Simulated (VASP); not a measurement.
# KCl (Pm-3m) in VASP: single point with PBE

Aim: the single point of KCl with PBE.

Program: VASP 6.6.1. These are calculated values, not measurements. Logs are shortened: lines on timing, memory, paths and dates and some standing lists are left out, and cuts for length are marked.

## (1) The cell of the first run

Symmetry: Pm-3m, No. 221, cubic system. The conventional cell has a = 3.923 Å, b = 3.923 Å, c = 3.923 Å, α = 90.00°, β = 90.00°, γ = 90.00°. Within 4.5 Å of K (site symmetry m-3m) lie 8 Cl at 3.40 Å and 6 K at 3.92 Å. Within 4.5 Å of Cl (site symmetry m-3m) lie 8 K at 3.40 Å and 6 Cl at 3.92 Å.

## (2) Single point, PBE (Cs replaced by K, lengths x 0.929, strained)

INCAR

```
SYSTEM = KCl
PREC     = Accurate       ! precision mode
ENCUT    = 500            ! plane-wave cutoff, eV
EDIFF    = 1E-6           ! SCF threshold, eV
ISMEAR   = 0              ! smearing method
SIGMA    = 0.02           ! smearing width, eV
LREAL    = .FALSE.        ! projectors in reciprocal space
LASPH    = .TRUE.         ! aspherical terms in the spheres
NELM     = 120            ! most SCF steps
ALGO     = Normal         ! electronic algorithm
ISIF     = 2              ! what is computed and relaxed
LWAVE    = .FALSE.        ! write WAVECAR
LCHARG   = .FALSE.        ! write CHGCAR
GGA      = PE             ! functional
NBANDS   = 15             ! bands
GGA_COMPAT= .FALSE.
```

KPOINTS

```
Automatic mesh
0
G
  6 6 6
  0 0 0
```

POSCAR

```
KCl
1.0
    3.9233104788      0.0000000000      0.0000000000
    0.0000000000      3.9233104788      0.0000000000
    0.0000000000      0.0000000000      3.9233104788
K Cl
1 1
Direct
    0.0000000000      0.0000000000      0.0000000000
    0.5000000000      0.5000000000      0.5000000000
```

Potentials or basis: VASP PAW PBE potentials, release 64 (K_sv, Cl).

On the command line:

```sh
$ cat potpaw_PBE.64/K_sv/POTCAR potpaw_PBE.64/Cl/POTCAR > POTCAR
$ mpirun -np 1 vasp_std > vasp.out
```

OUTCAR:

```text
SYSTEM = KCl
   PREC = Accurate
   ENCUT = 500
   EDIFF = 1E-6
   ISMEAR = 0
   LREAL = .FALSE.
   LASPH = .TRUE.
   NELM = 120
   ISIF = 2
   GGA = PE

 ion  position               nearest neighbor table
   1  0.000  0.000  0.000-
   2  0.500  0.500  0.500-

  LATTYP: Found a simple cubic cell.
 ALAT       =     3.9233104788

  Lattice vectors:

 A1 = (   3.9233104788,   0.0000000000,   0.0000000000)
 A2 = (   0.0000000000,   3.9233104788,   0.0000000000)
 A3 = (   0.0000000000,   0.0000000000,   3.9233104788)

Analysis of symmetry for initial positions (statically):
=====================================================================
 Subroutine PRICEL returns:
 Original cell was already a primitive cell.

 Routine SETGRP: Setting up the symmetry group for a
 simple cubic supercell.

 Subroutine GETGRP returns: Found 48 space group operations
[... 9 lines left out ...]

 Routine SETGRP: Setting up the symmetry group for a
 simple cubic supercell.

 Subroutine GETGRP returns: Found 48 space group operations
[... 11 lines left out ...]
                                     Primitive cell

  volume of cell :      60.3890

  direct lattice vectors                    reciprocal lattice vectors
     3.923310479  0.000000000  0.000000000     0.254886786  0.000000000  0.000000000
     0.000000000  3.923310479  0.000000000     0.000000000  0.254886786  0.000000000
     0.000000000  0.000000000  3.923310479     0.000000000  0.000000000  0.254886786

  length of vectors
     3.923310479  3.923310479  3.923310479     0.254886786  0.254886786  0.254886786

  position of ions in fractional coordinates (direct lattice)
     0.000000000  0.000000000  0.000000000
     0.500000000  0.500000000  0.500000000

  ion indices of the primitive-cell ions
   primitive index   ion index
                 1           1
                 2           2

----------------------------------------------------------------------------------------

 KPOINTS: Automatic mesh

Automatic generation of k-mesh.
 Grid dimensions read from file:
 generate k-points for:    6    6    6

 Generating k-lattice:

  Cartesian coordinates                     Fractional coordinates (reciprocal lattice)
     0.042481131  0.000000000  0.000000000     0.166666667  0.000000000  0.000000000
     0.000000000  0.042481131  0.000000000     0.000000000  0.166666667  0.000000000
     0.000000000  0.000000000  0.042481131     0.000000000  0.000000000  0.166666667
[... 58 lines left out ...]
   ISIF   =      2    stress and relaxation
   ISYM   =      2    0-nonsym 1-usesym 2-fastsym
   POTIM  = 0.5000    time-step for ionic-motion
   TEBEG  =    0.0;   TEEND  =   0.0 temperature during run
   PSTRESS=    0.0 pullay stress
   NELECT =      16.0000    total number of electrons
   NUPDOWN=      -1.0000    fix difference up-down
   EMIN   =  10.00;   EMAX   =-10.00  energy-range for DOS
   EFERMI =   0.00;   METHOD = LEGACY
   ISMEAR =     0;   SIGMA  =   0.02  broadening in eV -4-tet -1-fermi 0-gaus
   EFERMI_NEDOS =   21; number of points for ismear=-14 and -15
   IALGO  =     38    algorithm
   IMIX   =      4    mixing-type and parameters
     AMIX     =   0.40;   BMIX     =  1.00
     AMIX_MAG =   1.60;   BMIX_MAG =  1.00
  volume/ion in A,a.u.               =      30.19       203.76
  Fermi-wavevector in a.u.,A,eV,Ry     =   1.051467  1.986984 15.042356  1.105582
  Thomas-Fermi vector in A             =   2.186511
   LORBIT       =      0    0 simple, 1 ext, 2 COOP (PROOUT), +10 PAW based schemes
   GGA     = PE    functional components
   LHFCALC =     F    Hartree Fock is set to
   AEXX    =    0.0000 exact exchange contribution
   IVDW    =     0    specifies the selected vdW correction
   LEPSILON=     F    determine dielectric tensor
   LRPA    =     F    only Hartree local field effects (RPA)
 non-spin polarized calculation
 Gauss-broadening in eV      SIGMA  =   0.02
  energy-cutoff  :      500.00
  volume of cell :       60.39
 maximum number of plane-waves:      1568
 NGX is ok and might be reduce to    30
   NGX = 15   NGY = 15   NGZ = 15

 number of electron      15.9999994 magnetization

 Free energy of the ion-electron system (eV)
  ---------------------------------------------------
  ext. energy  EPLUGINS =         0.00000000
  ---------------------------------------------------
  free energy    TOTEN  =        -6.64212796 eV

  energy without entropy =       -6.64212796  energy(sigma->0) =       -6.64212796

 E-fermi :  -1.0445     XC(G=0):  -7.7943

 val. band max:       -1.1336216772   @ k =   0.5000   0.5000   0.0000
 cond. band min:       3.4058113545   @ k =   0.0000   0.0000   0.0000
 fundamental gap:      4.5394330317
 Fermi energy:        -1.0444724073

 k-point     1 :       0.0000    0.0000    0.0000
  band No.  band energies     occupation
      1     -29.3223      2.00000
      2     -13.5868      2.00000
      3     -12.7194      2.00000
      4     -12.7194      2.00000
      5     -12.7194      2.00000
      6      -1.3235      2.00000
      7      -1.3235      2.00000
      8      -1.3235      2.00000
      9       3.4058      0.00000
     10       5.4736      0.00000
     11       5.4736      0.00000
     12       9.3184      0.00000
     13       9.3184      0.00000
     14       9.3184      0.00000
[... 329 lines left out ...]
      2     -13.2528      2.00000
      3     -12.8579      2.00000
      4     -12.8579      2.00000
      5     -12.8579      2.00000
      6      -2.2964      2.00000
      7      -2.2964      2.00000
      8      -2.2964      2.00000
      9       7.4628      0.00000
     10       7.4628      0.00000
     11       7.4628      0.00000
     12       8.4638      0.00000
     13       8.4638      0.00000
     14       8.4638      0.00000
     15      10.7758      0.00000

------------------------ aborting loop because EDIFF is reached ----------------------------------------

  FORCE on cell =-STRESS in cart. coord.  units (eV):
  Direction    XX          YY          ZZ          XY          YZ          ZX
  --------------------------------------------------------------------------------------
  -------------------------------------------------------------------------------------
  Total       -0.4120636     -0.4120636     -0.4120636      0.0000000     -0.0000000      0.0000000
  in kB      -10.9324330    -10.9324330    -10.9324330      0.0000000     -0.0000000      0.0000000
  external PRESSURE =     -10.9324330 kB  Pullay stress =       0.0000000 kB

 VOLUME and BASIS-vectors are now :
 -----------------------------------------------------------------------------
  energy-cutoff  :      500.00
  volume of cell :       60.39
      direct lattice vectors                 reciprocal lattice vectors
     3.923310479  0.000000000  0.000000000     0.254886786  0.000000000  0.000000000
     0.000000000  3.923310479  0.000000000     0.000000000  0.254886786  0.000000000
     0.000000000  0.000000000  3.923310479     0.000000000  0.000000000  0.254886786

 POSITION                                       TOTAL-FORCE (eV/Angst)
 -----------------------------------------------------------------------------------
      0.00000      0.00000      0.00000         0.000000      0.000000      0.000000
      1.96166      1.96166      1.96166         0.000000      0.000000      0.000000
 -----------------------------------------------------------------------------------
    total drift:                                0.000000      0.000000     -0.000000

  FREE ENERGIE OF THE ION-ELECTRON SYSTEM (eV)
  ---------------------------------------------------
  free  energy   TOTEN  =        -6.6421279625 eV

  energy  without entropy=       -6.6421279625  energy(sigma->0) =       -6.64212796
```

Run time: 25 s. Hardware: 1 thread of AMD EPYC 7R13 (Zen 3), shared host; peak memory 0.14 GiB.

Results:

```
Free energy            : -6.6421 eV
Pressure               : -1.1 GPa
Band gap on the k mesh : 4.54 eV, indirect (least direct gap 4.73 eV)
```

Caveat: the cell differs from its parent crystal (Cs replaced by K, lengths x 0.929, strained). A k mesh can miss the band edges.
